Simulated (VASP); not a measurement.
A run of VASP 6.6.1 is set up as follows.

POSCAR

```
Si14GeC16
1.0
    6.1879230300      0.0000000600      0.0000000000
   -3.0939615600      5.3588985100      0.0000000000
    0.0000000000      0.0000000000     10.1287833600
Si Ge C
14 1 16
Direct
    0.3292095800      0.1752288100      0.9382507200
   -0.0011304500      0.0046041900      0.1880236900
    0.3346451600      0.6719660200      0.9393727100
    0.1478904900      0.8016781400      0.4390231300
    0.0076936300      0.4945646700      0.6843296700
    0.0050074100      0.4946444400      0.1880958000
    0.8293400400      0.1681269100      0.9394990900
    0.6928002600      0.3487201800      0.4410908600
    0.4980097200      0.0068866000      0.6881253500
    0.4909478300      0.0084457500      0.1898444600
    0.8355763900      0.6657285000      0.9392355400
    0.6389328400      0.8486419300      0.4235998300
    0.5197481200      0.5165812400      0.6916035800
    0.4933051500      0.4992510000      0.1882147700
   -0.0095180100     -0.0097880000      0.6850331800
    0.3393719100      0.1819405700      0.7448991600
    0.1691027600      0.3285162300      0.2162642500
   -0.1049544100     -0.1461628900      0.5068015300
   -0.0072228400     -0.0040420800     -0.0030416600
    0.3428799600      0.6765663100      0.7493455500
    0.1584428600      0.8285422800      0.2507382000
    0.0139408600      0.4836252000      0.5061436200
    0.0006339200      0.5012525600     -0.0004285900
    0.8230355700      0.1672100000      0.7517915100
    0.6712735800      0.3416725200      0.2520446700
    0.4800562900      0.0144384500      0.4971023800
    0.4932045400      0.0081577700      0.0000758300
    0.8399613700      0.6526983400      0.7616468500
    0.6556288300      0.8405808900      0.2425984900
    0.6364800900      0.5975751100      0.5149938800
    0.5060434100      0.5088956600     -0.0014035400
```

The input INCAR.step1:

```
ALGO     = Normal         # electronic algorithm
EDIFF    = 1E-5           # SCF threshold, eV
ENCUT    = 520            # plane-wave cutoff, eV
GGA      = PE             # functional
GGA_COMPAT= False        
ISIF     = 2              # what is computed and relaxed
ISMEAR   = -1             # smearing method
LASPH    = True           # aspherical terms in the spheres
LCHARG   = False          # write CHGCAR
LREAL    = Auto         
LWAVE    = True           # write WAVECAR
NBANDS   = 88             # bands
NELECT   = 136.0        
NELM     = 120            # most SCF steps
PREC     = Accurate       # precision mode
SIGMA    = 0.01           # smearing width, eV
```

Contents of INCAR.step2:

```
AEXX     = 0.25           # exact-exchange fraction
ALGO     = Normal         # electronic algorithm
EDIFF    = 1E-6           # SCF threshold, eV
ENCUT    = 520            # plane-wave cutoff, eV
GGA      = PE             # functional
GGA_COMPAT= False        
ISIF     = 2              # what is computed and relaxed
ISMEAR   = -1             # smearing method
ISTART   = 1            
LASPH    = True           # aspherical terms in the spheres
LCHARG   = False          # write CHGCAR
LHFCALC  = True           # exact exchange
LREAL    = Auto         
LWAVE    = False          # write WAVECAR
NBANDS   = 88             # bands
NELECT   = 136.0        
NELM     = 120            # most SCF steps
PREC     = Accurate       # precision mode
PRECFOCK = Fast         
SIGMA    = 0.01           # smearing width, eV
```

KPOINTS

```
k-points
0
Gamma
  1 1 1
```

Potentials or basis: VASP PAW PBE potentials, release 64 (Si, Ge_d, C).

Command:

```bash
$ cat potpaw_PBE.64/Si/POTCAR potpaw_PBE.64/Ge_d/POTCAR potpaw_PBE.64/C/POTCAR > POTCAR
$ cp INCAR.step1 INCAR
$ mpirun -np 1 vasp_gam > vasp.out
$ cp INCAR.step2 INCAR
$ mpirun -np 1 vasp_gam > vasp.out
```

(1) Estimate the largest force.

## Answers

(1) 0.319 eV/Å.

Caveat: the k points lie up to 1.17 Å⁻¹ apart, too coarse for converged energies, forces and pressures; the cell carries a net charge on a neutralising background, which shifts energy and pressure; the PAW data sets were made with another functional, which shifts forces and pressure a little.

The PBE0 single point behind this (31 atoms in its input) took 3.9 min on one MPI rank of Intel Xeon 8481C. The host was shared with other jobs, which can slow a run.
